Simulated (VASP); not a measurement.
Crystal: Ni2N.

```
Ni N
1.0
     0.00000    2.99021    2.99021
     2.99021    0.00000    2.99021
     2.99021    2.99021    0.00000
Ni N
4 2
Direct
  0.62500 0.62500 0.62500
  0.12500 0.62500 0.62500
  0.62500 0.62500 0.12500
  0.62500 0.12500 0.62500
  0.00000 0.00000 0.00000
  0.25000 0.25000 0.25000
```

| Item | Value |
| --- | --- |
| Program | VASP 6.6.1 |
| Task | relaxation of cell and atoms |
| Functional | PBE |
| Potentials or basis | VASP PAW PBE potentials, release 64 (Ni, N) |
| Cutoff | 600 eV |
| k mesh | 6 × 6 × 6 |
| Occupations | gaussian, width 0.1 eV |
| Spin | no spin polarisation |

At the start: pressure 53.0 GPa; volume 8.91 Å³/atom.

Task: Where does the relaxation end?

Result: Over 4 steps the energy falls by 283.6 meV/atom and the volume is 10.99 Å³/atom (+23.3 %); space group Fd-3m (No. 227, to 0.05 Å).

Step by step:
| step | energy change (eV) | largest force (eV/Å) | pressure (GPa) | volume (Å³) |
| --- | --- | --- | --- | --- |
| 1 | 0.0000 | 0.0000 | 52.98 | 53.47 |
| 2 | -0.7275 | 0.0000 | -19.18 | 79.68 |
| 3 | -1.7011 | 0.0000 | -0.61 | 66.22 |
| 4 | -1.7015 | 0.0000 | 0.16 | 65.94 |

Final structure:
```xyz
6
Lattice="0.0000 3.2066 3.2066 3.2066 0.0000 3.2066 3.2066 3.2066 0.0000" Properties=species:S:1:pos:R:3 pbc="T T T"
Ni    4.0083    4.0083    4.0083
Ni    4.0083    2.4050    2.4050
Ni    2.4050    2.4050    4.0083
Ni    2.4050    4.0083    2.4050
N     0.0000    0.0000    0.0000
N     1.6033    1.6033    1.6033
```

Caveat: the volume moved by over 15 % at a fixed basis, so the end points are rough; the run has no spin polarisation.

The PBE cell relaxation behind this (6 atoms in its input) took 2 min of wall time on one MPI rank of AMD EPYC 9R45 (Zen 5). Launch command: `mpirun -np 1 vasp_std > vasp.out`. The host was shared with other jobs.
